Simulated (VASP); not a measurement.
A run of VASP 6.6.1:

File INCAR:

```
SYSTEM = B10P11
ALGO = Normal ; EDIFF = 1E-6
ENCUT = 520 ; GGA = PE
ISIF = 2 ; ISMEAR = 0
LASPH = .True. ; LCHARG = .False.
LREAL = Auto ; LWAVE = .False.
NBANDS = 58 ; NELM = 80
PREC = Accurate ; SIGMA = 0.1
```

Contents of KPOINTS:

```
k-points
0
Gamma
  5 5 5
  0 0 0
```

The input POSCAR:

```
B10P11
1.0
    6.5435480000      0.3978050000     -0.2404260000
    0.3968750000      6.3736080000      0.4157200000
   -0.2345500000      0.4131410000      6.7912660000
B P
10 11
Direct
    0.4191180606      0.0810485067      0.3134211128
    0.4521401009      0.0200092008      0.5622368028
    0.4422007032      0.3647872731      0.2814327357
    0.3804255374      0.8565579723      0.7614744543
    0.5358818238      0.4486097663      0.5474393156
    0.4158998392      0.6298882730      0.3607971736
    0.5488790585      0.8322332025      0.2555664394
    0.1340214679      0.7387587031      0.3888959825
    0.2412611361      0.1423771108      0.7129781077
    0.3302478419      0.6703633259      0.5995432931
    0.7479628215      0.0205415983      0.5861982850
    0.1476248103      0.4880330691      0.2383561026
    0.5921209442      0.7605118918      0.9909063890
    0.6018142597      0.4018203337      0.0401451008
    0.8149423059      0.9802224634      0.8967962210
    0.3726521270      0.3895053944      0.7724422011
    0.8156408242      0.4768710355      0.6414276355
    0.1484579697      0.9452447135      0.9233209932
    0.8322762046      0.7556860290      0.4292028153
    0.0267258487      0.2580862908      0.4884820063
    0.1487523758      0.0195381974      0.2384206028
```

Potentials or basis: VASP PAW PBE potentials, release 64 (B, P).

Run with:

```console
$ cat potpaw_PBE.64/B/POTCAR potpaw_PBE.64/P/POTCAR > POTCAR
$ mpirun -np 1 vasp_std > vasp.out
```

Hardware: 1 thread of Intel Xeon 8259CL, on a shared host.

Problem. How long does it take, and how much memory?

Solution. It took 73 min on 1 thread of Intel Xeon 8259CL, with other jobs on the host, peak memory 0.7 GiB. Counts: scf iterations 16, k points 63.
